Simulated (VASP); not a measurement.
Runs of VASP 6.6.1 on RaSi2. The structure is that of space group P6/mmm (No. 191), or close to it. The cells are those of the table. 

| task | cell | gap on the mesh (eV) | pressure (GPa) |
| --- | --- | --- | --- |
| relaxation of shape and atoms at fixed volume | relaxed from a = 4.347, b = 4.347, c = 5.344 Å, angles 90.0, 90.0, 120.0°, 3 atoms | none | -3.3 |
| single point | a = 4.511, b = 4.511, c = 5.500 Å, angles 90.0, 90.0, 120.0°, 3 atoms | none | -5.8 |
| single point | a = 4.230, b = 4.230, c = 5.217 Å, angles 90.0, 90.0, 120.0°, 3 atoms | none | 0.0 |
| single point | a = 4.845, b = 4.845, c = 5.246 Å, angles 90.0, 90.0, 120.0°, 3 atoms | none | (a) |
| single point | a = 4.422, b = 4.422, c = 5.436 Å, angles 90.0, 90.0, 120.0°, 3 atoms | none | -4.8 |
| single point | a = 4.617, b = 4.617, c = 5.524 Å, angles 90.0, 90.0, 120.0°, 3 atoms | none | (b) |
| relaxation of shape and atoms at fixed volume | relaxed from a = 4.234, b = 4.234, c = 5.205 Å, angles 90.0, 90.0, 120.0°, 3 atoms | none | 0.0 |
| single point | a = 4.273, b = 4.273, c = 5.253 Å, angles 90.0, 90.0, 120.0°, 3 atoms | none | -1.3 |
| single point | a = 4.701, b = 4.701, c = 5.571 Å, angles 90.0, 90.0, 120.0°, 3 atoms | none | -6.5 |
| relaxation of shape and atoms at fixed volume | relaxed from a = 4.273, b = 4.273, c = 5.253 Å, angles 90.0, 90.0, 120.0°, 3 atoms | none | -1.3 |
| relaxation of shape and atoms at fixed volume | relaxed from a = 4.434, b = 4.434, c = 5.407 Å, angles 90.0, 90.0, 120.0°, 3 atoms | none | -4.7 |
| single point | a = 4.347, b = 4.347, c = 5.344 Å, angles 90.0, 90.0, 120.0°, 3 atoms | none | -3.2 |

Alike in all rows: level PBE; potentials or basis VASP PAW PBE potentials, release 64 (Ra_sv, Si); no spin polarisation; k mesh 4 × 4 × 4; cutoff (eV) 500; smearing gaussian 0.05 eV.

Task: Estimate the missing entries.

Result: (a) -6.4; (b) -6.3.

Caveats: all runs use coarse meshes; spin-orbit coupling is left out, which moves the levels of the heavy elements.

A k mesh can miss the band edges, and the runs leave out spin-orbit coupling on Ra.

A gap of «none» marks levels without a gap at the run's occupations.

Wall-clock times with 3 atoms in the input: PBE single point (8 runs), 29 to 48 s each; PBE cell relaxation (4 runs), 27 to 53 s each. They ran on one MPI rank of Intel Xeon 8259CL. Launch command: `mpirun -np 1 vasp_std > vasp.out`. Each time covers all that its run computed. The hosts were shared, so the times are rough.
